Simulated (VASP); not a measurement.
Input of a VASP 6.6.1 run:

File INCAR:

```
PREC     = Accurate       # precision mode
ENCUT    = 400            # plane-wave cutoff, eV
EDIFF    = 1E-6           # SCF threshold, eV
ISMEAR   = 1              # smearing method
SIGMA    = 0.1            # smearing width, eV
LREAL    = F              # projectors in reciprocal space
LASPH    = T              # aspherical terms in the spheres
NELM     = 200            # most SCF steps
ALGO     = Normal         # electronic algorithm
ISIF     = 2              # what is computed and relaxed
LWAVE    = F              # write WAVECAR
LCHARG   = F              # write CHGCAR
LDIPOL   = T            
IDIPOL   = 3            
DIPOL    = 0.5 0.5 0.500
GGA      = PS             # functional
NBANDS   = 66             # bands
GGA_COMPAT= F            
LMAXMIX  = 6              # l up to which the mixer works
NELMDL   = -8
```

File KPOINTS:

```
regular mesh
0
Gamma
  15 15 1
```

Contents of POSCAR:

```
La
1.0
    3.6513194800      0.0000000000      0.0000000000
    1.8256597400      3.1621354270      0.0000000000
    0.0000000000      0.0000000000     42.9120202650
La
10
Direct
    0.6666666667      0.6666666667      0.1878579807
    0.0000000000      0.0000000000      0.2542033868
    0.6666666667      0.6666666667      0.3265056265
    0.0000000000      0.0000000000      0.3949308854
    0.6666666667      0.6666666667      0.4655008903
    0.0000000000      0.0000000000      0.5344990313
    0.6666666667      0.6666666667      0.6050690747
    0.0000000000      0.0000000000      0.6734942939
    0.6666666667      0.6666666667      0.7457967881
    0.0000000000      0.0000000000      0.8121420424
```

Potentials or basis: VASP PAW PBE potentials, release 64 (La).

The run is started by

```console
$ cat potpaw_PBE.64/La/POTCAR > POTCAR
$ mpirun -np 1 vasp_std > vasp.out
```

(1) What does it give for the largest force?

(2) Predict the band gap on the k mesh.

## Answers

(1) 0.008 eV/Å.

(2) zero (bands 55 and 56 overlap by 1.21 eV).

Caveat: the PAW data sets were made with another functional, which shifts forces and pressure a little; spin-orbit coupling is left out, which moves the levels of the heavy elements.

The PBEsol single point behind this (10 atoms in its input) took 52 min of wall time on one MPI rank of Intel Xeon 8259CL. The host was shared with other jobs, which can slow a run.
